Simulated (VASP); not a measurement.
# Si18N23 (a cell with a defect) in VASP: single point with PBEsol

Aim: the single point of Si18N23 (a cell with a defect) with PBEsol.

Program: VASP 6.6.1. These are calculated values, not measurements. Logs are shortened: lines on timing, memory, paths and dates and some standing lists are left out, and cuts for length are marked.

## 1. The cell of the first run

The cell holds a defect, 41 atoms: a = 7.625 Å, b = 7.625 Å, c = 8.731 Å, α = 90.00°, β = 90.00°, γ = 120.00°.

## 2. Single point, PBEsol, collinear spin

INCAR

```
PREC     = Accurate       # precision mode
ENCUT    = 520            # plane-wave cutoff, eV
EDIFF    = 1E-6           # SCF threshold, eV
ISMEAR   = -1             # smearing method
SIGMA    = 0.05           # smearing width, eV
LREAL    = Auto         
LASPH    = True           # aspherical terms in the spheres
NELM     = 200            # most SCF steps
ALGO     = Normal         # electronic algorithm
ISIF     = 2              # what is computed and relaxed
LWAVE    = False          # write WAVECAR
LCHARG   = False          # write CHGCAR
ISPIN    = 2              # spin polarisation
MAGMOM   = 0 0 0 0 0 0 0 0.333 0 0 0 0 0.333 0.333 0 0 0 0 0 0 0 0 0 0 0 0 0 0 0 0 0 0 0 0 0 0 0 0 0 0 0 # initial moments
LORBIT   = 11             # projections on sites
GGA      = PS             # functional
NBANDS   = 124            # bands
GGA_COMPAT= False
```

KPOINTS

```
regular mesh
0
Gamma
  1 1 1
```

POSCAR

```
Si18N23
1.0
    7.6247150000      0.0000000000      0.0000000000
   -3.8123570000      6.6031970000      0.0000000000
    0.0000000000      0.0000000000      8.7312990000
Si N
18 23
Direct
    0.1754900000      0.7722700000      0.0852800000
    0.1754300000      0.7721200000      0.4150100000
    0.1765300000      0.7705700000      0.7501400000
    0.2290700000      0.4015200000      0.0862600000
    0.2292700000      0.4015600000      0.4140800000
    0.2290600000      0.4040900000      0.7501700000
    0.5867800000      0.8202900000      0.0814100000
    0.5868900000      0.8202800000      0.4187700000
    0.5917900000      0.8243000000      0.7500900000
    0.8096300000      0.2161700000      0.2502500000
    0.8244700000      0.2304400000      0.5819900000
    0.8244500000      0.2305100000      0.9181900000
    0.7579100000      0.5934200000      0.2500600000
    0.7709300000      0.5970100000      0.5835700000
    0.7709900000      0.5970800000      0.9166500000
    0.4485400000      0.1934900000      0.2502000000
    0.4071200000      0.1750600000      0.5824000000
    0.4072700000      0.1751900000      0.9178000000
    0.3270300000      0.6618600000      0.0837500000
    0.3271500000      0.6618800000      0.4165200000
    0.3315800000      0.6645900000      0.7501000000
    0.6980300000      0.6707900000      0.4204300000
    0.6685700000      0.3362200000      0.5767000000
    0.6687100000      0.3363900000      0.9238000000
    0.3440700000      0.0345000000      0.0842600000
    0.3437400000      0.0343600000      0.4159900000
    0.3363000000      0.0331600000      0.7500800000
    0.9648400000      0.2959100000      0.0868000000
    0.9651400000      0.2959800000      0.4135200000
    0.9672300000      0.2998300000      0.7501500000
    0.6979300000      0.6708100000      0.0798000000
    0.6984700000      0.6683900000      0.7501300000
    0.6698400000      0.9539400000      0.2500800000
    0.6664300000      0.9683500000      0.5838700000
    0.6662400000      0.9684100000      0.9163000000
    0.0244500000      0.7011300000      0.2500800000
    0.0325100000      0.7070400000      0.5830400000
    0.0325800000      0.7073000000      0.9171600000
    0.3071900000      0.3275200000      0.2501200000
    0.2950900000      0.3257500000      0.5830000000
    0.2951600000      0.3258900000      0.9173000000
```

Potentials or basis: VASP PAW PBE potentials, release 64 (Si, N).

Launch:

```bash
cat potpaw_PBE.64/Si/POTCAR potpaw_PBE.64/N/POTCAR > POTCAR
mpirun -np 1 vasp_gam > vasp.out
```

OUTCAR:

```text
PREC = Accurate
   ENCUT = 520
   EDIFF = 1E-6
   ISMEAR = -1
   LREAL = Auto
   LASPH = True
   NELM = 200
   ISIF = 2
   ISPIN = 2
   LORBIT = 11
   GGA = PS

 ion  position               nearest neighbor table
   1  0.175  0.772  0.085-  19 1.74  38 1.75  36 1.75  25 1.75   2 2.88   3 2.93   7 2.97  18 3.04
                             4 3.05  15 3.06  13 3.12
   2  0.175  0.772  0.415-  20 1.74  37 1.75  36 1.75  26 1.75   1 2.88   3 2.93   8 2.97  17 3.04
                             5 3.05  14 3.06  13 3.12
   3  0.177  0.771  0.750-  21 1.73  38 1.74  37 1.74  27 1.75   2 2.93   1 2.93   9 2.98   6 3.01
                            17 3.05  18 3.05  15 3.06  14 3.06
   4  0.229  0.402  0.086-  19 1.74  41 1.75  39 1.75  28 1.76   5 2.86   6 2.93   7 2.99   1 3.05
                            18 3.05  12 3.06  10 3.12
   5  0.229  0.402  0.414-  20 1.74  40 1.75  39 1.75  29 1.76   4 2.86   6 2.93   8 2.99   2 3.05
                            17 3.05  11 3.06  10 3.12
   6  0.229  0.404  0.750-  21 1.73  30 1.74  41 1.74  40 1.74   4 2.93   5 2.93   9 3.01   3 3.01
                            12 3.06  11 3.06  18 3.07  17 3.07
   7  0.587  0.820  0.081-  33 1.72  31 1.73  19 1.73  35 1.74   9 2.89   8 2.95   1 2.97   4 2.99
                            10 3.01  13 3.02  15 3.05  12 3.07
   8  0.587  0.820  0.419-  33 1.72  22 1.73  20 1.73  34 1.74   9 2.89   7 2.95   2 2.97   5 2.99
                            10 3.01  13 3.02  14 3.05  11 3.07
   9  0.592  0.824  0.750-  21 1.73  34 1.74  35 1.74  32 1.74   8 2.89   7 2.89   3 2.98   6 3.01
                            14 3.06  15 3.06  11 3.07  12 3.07
  10  0.810  0.216  0.250-  33 1.73  29 1.76  28 1.76  16 2.67  11 2.90  12 2.90   8 3.01   7 3.01
                            13 3.09   4 3.12   5 3.12
  11  0.824  0.230  0.582-  23 1.74  29 1.74  34 1.74  30 1.74  10 2.90  12 2.94  17 2.99  14 3.02
                             6 3.06   5 3.06   9 3.07   8 3.07
  12  0.824  0.231  0.918-  24 1.74  28 1.74  35 1.74  30 1.74  10 2.90  11 2.94  18 2.99  15 3.02
                             6 3.06   4 3.06   9 3.07   7 3.07
  13  0.758  0.593  0.250-  31 1.74  22 1.74  36 1.77  16 2.77  15 2.91  14 2.91   8 3.02   7 3.02
                            10 3.09   1 3.12   2 3.12
  14  0.771  0.597  0.584-  22 1.72  37 1.73  23 1.74  32 1.74  15 2.91  13 2.91  11 3.02  17 3.02
                             8 3.05   3 3.06   2 3.06   9 3.06
  15  0.771  0.597  0.917-  31 1.72  38 1.73  24 1.74  32 1.74  14 2.91  13 2.91  12 3.02  18 3.02
                             7 3.05   3 3.06   1 3.06   9 3.06
  16  0.449  0.193  0.250-  26 1.80  25 1.80  39 1.82  10 2.67  13 2.77  17 2.91  18 2.92
  17  0.407  0.175  0.582-  26 1.73  27 1.74  40 1.74  23 1.74  16 2.91  18 2.93  11 2.99  14 3.02
                             2 3.04   5 3.05   3 3.05   6 3.07
  18  0.407  0.175  0.918-  25 1.73  27 1.74  41 1.74  24 1.74  16 2.92  17 2.93  12 2.99  15 3.02
                             1 3.04   3 3.05   4 3.05   6 3.07
  19  0.327  0.662  0.084-   7 1.73   4 1.74   1 1.74
  20  0.327  0.662  0.417-   8 1.73   5 1.74   2 1.74
  21  0.332  0.665  0.750-   9 1.73   6 1.73   3 1.73
  22  0.698  0.671  0.420-  14 1.72   8 1.73  13 1.74
  23  0.669  0.336  0.577-  14 1.74  11 1.74  17 1.74
  24  0.669  0.336  0.924-  15 1.74  12 1.74  18 1.74
[... 15 lines left out ...]
  40  0.295  0.326  0.583-  17 1.74   6 1.74   5 1.75
  41  0.295  0.326  0.917-  18 1.74   6 1.74   4 1.75

  LATTYP: Found a hexagonal cell.
 ALAT       =     7.6247150000
 C/A-ratio  =     1.1451311951

  Lattice vectors:

 A1 = (   7.6247150000,   0.0000000000,   0.0000000000)
 A2 = (  -3.8123570000,   6.6031970000,   0.0000000000)
 A3 = (   0.0000000000,   0.0000000000,   8.7312990000)

Analysis of symmetry for initial positions (statically):
=====================================================================
 Subroutine PRICEL returns:
 Original cell was already a primitive cell.

 Routine SETGRP: Setting up the symmetry group for a
 hexagonal supercell.

 Subroutine GETGRP returns: Found  1 space group operations
 (whereof  1 operations were pure point group operations)
 out of a pool of 24 trial point group operations.

The static configuration has the point symmetry C_1 .

Analysis of symmetry for dynamics (positions and initial velocities):
=====================================================================
 Subroutine PRICEL returns:
 Original cell was already a primitive cell.

 Routine SETGRP: Setting up the symmetry group for a
 hexagonal supercell.

 Subroutine GETGRP returns: Found  1 space group operations
 (whereof  1 operations were pure point group operations)
 out of a pool of 24 trial point group operations.

The dynamic configuration has the point symmetry C_1 .

Analysis of structural, dynamic, and magnetic symmetry:
[... 162 lines left out ...]
   LASPH  =      T    aspherical Exc in radial PAW
   ENCUT  =  520.0 eV  38.22 Ry    6.18 a.u.  14.18 14.18 16.23*2*pi/ulx,y,z
   NELM   =    200;   NELMIN=  2; NELMDL= -5     # of ELM steps
   EDIFF  = 0.1E-05   stopping-criterion for ELM
   LREAL  =      T    real-space projection
   EDIFFG = 0.1E-04   stopping-criterion for IOM
   NSW    =      0    number of steps for IOM
   IBRION =     -1    ionic relax: 0-MD 1-quasi-New 2-CG
   NFREE  =      0    steps in history (QN), initial steepest desc. (CG)
   ISIF   =      2    stress and relaxation
   ISYM   =      2    0-nonsym 1-usesym 2-fastsym
   POTIM  = 0.5000    time-step for ionic-motion
   TEBEG  =    0.0;   TEEND  =   0.0 temperature during run
   PSTRESS=    0.0 pullay stress
   NELECT =     187.0000    total number of electrons
   NUPDOWN=      -1.0000    fix difference up-down
   EMIN   =  10.00;   EMAX   =-10.00  energy-range for DOS
   EFERMI =   0.00;   METHOD = LEGACY
   ISMEAR =    -1;   SIGMA  =   0.05  broadening in eV -4-tet -1-fermi 0-gaus
   EFERMI_NEDOS =   21; number of points for ismear=-14 and -15
   IALGO  =     38    algorithm
   IMIX   =      4    mixing-type and parameters
     AMIX     =   0.40;   BMIX     =  1.00
     AMIX_MAG =   1.60;   BMIX_MAG =  1.00
  volume/ion in A,a.u.               =      10.72        72.36
  Fermi-wavevector in a.u.,A,eV,Ry     =   1.231222  2.326673 20.625184  1.515908
  Thomas-Fermi vector in A             =   2.366040
   LORBIT       =     11    0 simple, 1 ext, 2 COOP (PROOUT), +10 PAW based schemes
   GGA     = PS    functional components
   LHFCALC =     F    Hartree Fock is set to
   AEXX    =    0.0000 exact exchange contribution
   IVDW    =     0    specifies the selected vdW correction
   LEPSILON=     F    determine dielectric tensor
   LRPA    =     F    only Hartree local field effects (RPA)
 spin polarized calculation
  energy-cutoff  :      520.00
  volume of cell :      439.60
 maximum number of plane-waves:      5954
 NGX is ok and might be reduce to    60
   NGX = 29   NGY = 29   NGZ = 33

 number of electron     187.0000001 magnetization       0.9967995

 Free energy of the ion-electron system (eV)
  ---------------------------------------------------
  ext. energy  EPLUGINS =         0.00000000
  ---------------------------------------------------
  free energy    TOTEN  =      -345.93433425 eV

  energy without entropy =     -345.93312080  energy(sigma->0) =     -345.93372752

 E-fermi :   8.8662     XC(G=0): -10.9067

 val. band max:        8.5454971605   @ k =   0.0000   0.0000   0.0000
 cond. band min:       9.1868509746   @ k =   0.0000   0.0000   0.0000
 fundamental gap:      0.6413538141
 Fermi energy:         8.8661729050

 spin component 1

 k-point     1 :       0.0000    0.0000    0.0000
  band No.  band energies     occupation
      1     -11.5785      1.00000
      2     -10.4226      1.00000
      3     -10.2503      1.00000
      4     -10.1566      1.00000
      5     -10.1020      1.00000
      6      -9.4475      1.00000
[... 97 lines left out ...]
    104      11.5684      0.00000
    105      11.6472      0.00000
 Fermi energy:         8.8661729050

 spin component 2

 k-point     1 :       0.0000    0.0000    0.0000
  band No.  band energies     occupation
      1     -11.5611      1.00000
      2     -10.4087      1.00000
      3     -10.2145      1.00000
      4     -10.1389      1.00000
      5     -10.0878      1.00000
      6      -9.4413      1.00000
[... 97 lines left out ...]
    104      11.6339      0.00000
    105      11.6936      0.00000
 [bands above 105 left out]

------------------------ aborting loop because EDIFF is reached ----------------------------------------

  FORCE on cell =-STRESS in cart. coord.  units (eV):
  Direction    XX          YY          ZZ          XY          YZ          ZX
  --------------------------------------------------------------------------------------
  -------------------------------------------------------------------------------------
  Total       -8.6385254     -4.0976058      2.4178353     -5.0026023     -0.0443348     -0.0077329
  in kB      -31.4842582    -14.9342710      8.8121235    -18.2326516     -0.1615842     -0.0281836
  external PRESSURE =     -12.5354686 kB  Pullay stress =       0.0000000 kB

 VOLUME and BASIS-vectors are now :
 -----------------------------------------------------------------------------
  energy-cutoff  :      520.00
  volume of cell :      439.60
      direct lattice vectors                 reciprocal lattice vectors
     7.624715000  0.000000000  0.000000000     0.131152443  0.075720887  0.000000000
    -3.812357000  6.603197000  0.000000000     0.000000000  0.151441794  0.000000000
     0.000000000  0.000000000  8.731299000     0.000000000  0.000000000  0.114530495

 POSITION                                       TOTAL-FORCE (eV/Angst)
 -----------------------------------------------------------------------------------
     -1.60611      5.09945      0.74461        -0.074049     -0.050078      0.005100
     -1.60599      5.09846      3.62358        -0.074826     -0.053570     -0.024532
     -1.59170      5.08823      6.54970        -0.072454      0.202259     -0.010706
      0.21586      2.65132      0.75316         0.157022     -0.109647     -0.073626
      0.21723      2.65158      3.61546         0.155419     -0.107536      0.061795
      0.20598      2.66829      6.54996         0.103932     -0.117809     -0.006534
[... 33 lines left out ...]
      1.00810      2.15099      5.09035        -0.156733      0.051861      0.022491
      1.00810      2.15192      8.00922        -0.151767      0.038500     -0.013355
 -----------------------------------------------------------------------------------
    total drift:                                0.001401     -0.004212     -0.000290

  FREE ENERGIE OF THE ION-ELECTRON SYSTEM (eV)
  ---------------------------------------------------
  free  energy   TOTEN  =      -345.9343342484 eV

  energy  without entropy=     -345.9331207986  energy(sigma->0) =     -345.93372752

 total charge

# of ion       s       p       d       tot
------------------------------------------
    1        0.674   0.961   0.000   1.635
    2        0.674   0.960   0.000   1.635
    3        0.675   0.967   0.000   1.642
    4        0.675   0.960   0.000   1.635
    5        0.675   0.961   0.000   1.636
    6        0.675   0.969   0.000   1.644
[... 33 lines left out ...]
   40        1.205   2.719   0.000   3.924
   41        1.205   2.718   0.000   3.924
--------------------------------------------------
tot         40.066  79.661   0.000 119.727

 magnetization (x)

# of ion       s       p       d       tot
------------------------------------------
    1       -0.000   0.002   0.000   0.002
    2       -0.000   0.002   0.000   0.002
    3       -0.000  -0.000   0.000  -0.000
    4       -0.000   0.001   0.000   0.001
    5       -0.000   0.001   0.000   0.001
    6        0.000   0.001   0.000   0.001
[... 33 lines left out ...]
   40        0.000   0.000   0.000   0.000
   41        0.000   0.000   0.000   0.000
--------------------------------------------------
tot          0.142   0.361   0.000   0.503
```

Wall time 4.3 min (1 thread of Intel Xeon (Emerald Rapids), shared host); peak memory 0.72 GiB.

What came out:

| Property | Result |
| --- | --- |
| Free energy | -345.9343 eV |
| Pressure | -1.3 GPa |
| Largest force | 0.821 eV/Å |
| Band gap on the k mesh | 0.64 eV |
| Net moment | 1.00 μB per cell |
| Site moments | Si +0.00, -0.00, +0.10, +0.16, +0.01 (each value once); N +0.00, -0.00, +0.03, +0.01, +0.06, +0.02 (each value once) μB |
| Valence electrons inside the program's atomic spheres | Si 1.64, 1.67, 1.65, 1.62, 1.66, 1.51 (each value once); N 3.94, 3.95, 3.93, 3.90, 3.91, 3.89, 3.88, 3.92 (each value once) |

Forces in eV/Å, atoms in the order of the input:
```
Si  -0.074 -0.050  0.005
Si  -0.075 -0.054 -0.025
Si  -0.072  0.202 -0.011
Si   0.157 -0.110 -0.074
Si   0.155 -0.108  0.062
Si   0.104 -0.118 -0.007
Si   0.150  0.049  0.072
Si   0.148  0.046 -0.078
Si   0.089  0.095  0.005
Si  -0.040  0.127 -0.014
Si   0.044 -0.266  0.103
Si   0.043 -0.279 -0.077
Si   0.129 -0.112  0.006
Si  -0.082  0.100  0.041
Si  -0.091  0.111 -0.026
Si  -0.003 -0.033 -0.012
Si  -0.131  0.064  0.161
Si  -0.139  0.059 -0.151
N   -0.047  0.004  0.012
N   -0.051  0.004 -0.013
N   -0.003  0.043  0.000
N    0.066 -0.032 -0.164
N    0.022 -0.068  0.083
N    0.009 -0.077 -0.104
N   -0.032  0.230  0.787
N   -0.021  0.237 -0.785
N   -0.090  0.009  0.013
N   -0.177 -0.131  0.246
N   -0.207 -0.143 -0.245
N   -0.160 -0.092 -0.009
N    0.072 -0.028  0.150
N    0.188 -0.050 -0.007
N    0.085 -0.012  0.011
N    0.056  0.052  0.038
N    0.063  0.047 -0.040
N   -0.094  0.115  0.010
N    0.175  0.125  0.050
N    0.176  0.120 -0.030
N   -0.036 -0.167  0.005
N   -0.157  0.052  0.022
N   -0.152  0.038 -0.013
```

Stress tensor (GPa, compression positive):
```
-3.15 -1.82  0.00
-1.82 -1.49 -0.02
 0.00 -0.02  0.88
```

Caveat: the k points lie up to 0.95 Å⁻¹ apart, too coarse for converged energies, forces and pressures; the PAW data sets were made with another functional, which shifts forces and pressure a little.
